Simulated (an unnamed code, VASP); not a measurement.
# NaSrI3: VASP beside the unnamed code

POSCAR

```
NaSrI3
1.0
    6.4936540890      0.0000000000      0.0000000000
    0.0000000000      6.4936540890      0.0000000000
    0.0000000000      0.0000000000      6.4936540890
Na Sr I
1 1 3
Direct
    0.0000000000      0.0000000000      0.0000000000
    0.5000000000      0.5000000000      0.5000000000
    0.5000000000      0.5000000000      0.0000000000
    0.5000000000      0.0000000000      0.5000000000
    0.0000000000      0.5000000000      0.5000000000
```

INCAR.step1

```
SYSTEM = NaSrI3
ALGO = Normal ; EDIFF = 1E-5
ENCUT = 520 ; GGA = PE
ISIF = 2 ; ISMEAR = 0
LASPH = .TRUE. ; LREAL = .FALSE.
LWAVE = .TRUE. ; NBANDS = 27
NELM = 80 ; PREC = Accurate
SIGMA = 0.01
```

INCAR.step2

```
SYSTEM = NaSrI3
ALGO = Normal ; EDIFF = 1E-6
ENCUT = 520 ; GGA = PE
HFSCREEN = 0.2079 ; ISIF = 2
ISMEAR = 0 ; ISTART = 1
LASPH = .TRUE. ; LCHARG = .TRUE.
LELF = .TRUE. ; LHFCALC = .TRUE.
LREAL = .FALSE. ; LVHAR = .TRUE.
LWAVE = .FALSE. ; NBANDS = 27
NELM = 80 ; PREC = Accurate
PRECFOCK = Fast ; SIGMA = 0.01
```

File KPOINTS:

```
k-points
0
G
  2 2 2
  0 0 0
```

Input for the unnamed code:

```yaml
crystal:
  lattice:
    - [6.493654089, 0.0, 0.0]
    - [0.0, 6.493654089, 0.0]
    - [0.0, 0.0, 6.493654089]
  atoms:
    - { symbol: Na, position: [0.0, 0.0, 0.0] }
    - { symbol: Sr, position: [0.5, 0.5, 0.5] }
    - { symbol: I, position: [0.5, 0.5, 0.0] }
    - { symbol: I, position: [0.5, 0.0, 0.5] }
    - { symbol: I, position: [0.0, 0.5, 0.5] }
kpoints:
  mp_grid: { grid: [2, 2, 2] }
  band_path:
    path: [[0.0, 0.0, 0.0], [0.0, 0.5, 0.0], [0.5, 0.5, 0.0], [0.5, 0.5, 0.5]]
    npoints: 1
hamiltonian:
  xc: hse06
scf:
  occupations: { method: fixed }
  n_extra_bands: 5
output:
  forces: true
  stress: true
  eigenvalues: true
```

Change from the starting cell: hydrostatic strain +1.5%.

Alike in both runs: task single point; functional HSE06; k mesh 2 × 2 × 2; no spin polarisation.

|  | VASP | unnamed code |
| --- | --- | --- |
| version | VASP 6.6.1 | unnamed code |
| potentials or method | VASP PAW PBE potentials, release 64 (Na_pv, Sr_sv, I) | plane waves, PAW |
| plane-wave cutoff (eV) | 520 | 420 |
| occupations | gaussian, width 0.01 eV | fixed |
| valence electrons in the cell | 38 | 70 |

```csv
,VASP,unnamed code,unnamed code less VASP
gap on the k mesh at the Fermi level (eV),3.34,3.33,-0.001
pressure (GPa),-0.4,-0.4,-0.01
```

VASP's potentials hold 38 valence electrons a cell and the unnamed code's 70, so a difference there can come from the potentials and not from the codes. The unnamed code's warnings: stress exchange threshold loose, stress scf threshold loose.

The k mesh is coarse, so the values compare programs but aren't converged. Spin-orbit coupling is off throughout.

How long it took:

|  | VASP | unnamed code |
| --- | --- | --- |
| wall time | not given | 151 s |
| run on | 1 core | 2 threads |
| processor | AMD EPYC 9R45 (Zen 5) | not recorded |
| launch command | `mpirun -np 1 vasp_std > vasp.out` | `dft run input.yaml --threads 2 --pin off --max-ram 2211MiB --backend cpu --events-out ev --progress --plain --runs-dir out` |

Each time is that of a single run on a shared host, so it is rough. A time includes anything else that the run computed. The unnamed code was a development build. These times show the scale of the cost.
